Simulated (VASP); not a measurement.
A run of VASP 6.6.1:

The input INCAR:

```
SYSTEM = NiO
ALGO = Normal
EDIFF = 1E-7
ENCUT = 520
GGA = PS
ISIF = 2
ISMEAR = 0
ISPIN = 2
LASPH = .TRUE.
LCHARG = .TRUE.
LELF = .TRUE.
LMAXMIX = 4
LORBIT = 11
LREAL = .FALSE.
LVHAR = .TRUE.
LWAVE = .FALSE.
MAGMOM = 1.4 0
NBANDS = 19
NELM = 150
PREC = Accurate
SIGMA = 0.05
```

Contents of KPOINTS:

```
k-points
0
G
  12 12 12
  0 0 0
```

File POSCAR:

```
NiO
1.0
    0.0000000000      2.1690571268      2.1690571268
    2.1690571268      0.0000000000      2.1690571268
    2.1690571268      2.1690571268      0.0000000000
Ni O
1 1
Direct
    0.0000000000      0.0000000000      0.0000000000
    0.2500000000      0.2500000000      0.2500000000
```

Potentials or basis: VASP PAW PBE potentials, release 64 (Ni, O).

Launch:

```sh
$ cat potpaw_PBE.64/Ni/POTCAR potpaw_PBE.64/O/POTCAR > POTCAR
$ mpirun -np 1 vasp_std > vasp.out
```

Hardware: 1 thread of Intel(R) Xeon(R) Platinum 8488C (Sapphire Rapids), with other jobs on the host.

Estimate the wall time of this run.

It took 29 s on 1 thread of Intel(R) Xeon(R) Platinum 8488C (Sapphire Rapids) (shared host), peak memory 0.18 GiB. Counts: scf iterations 15, k points 72.
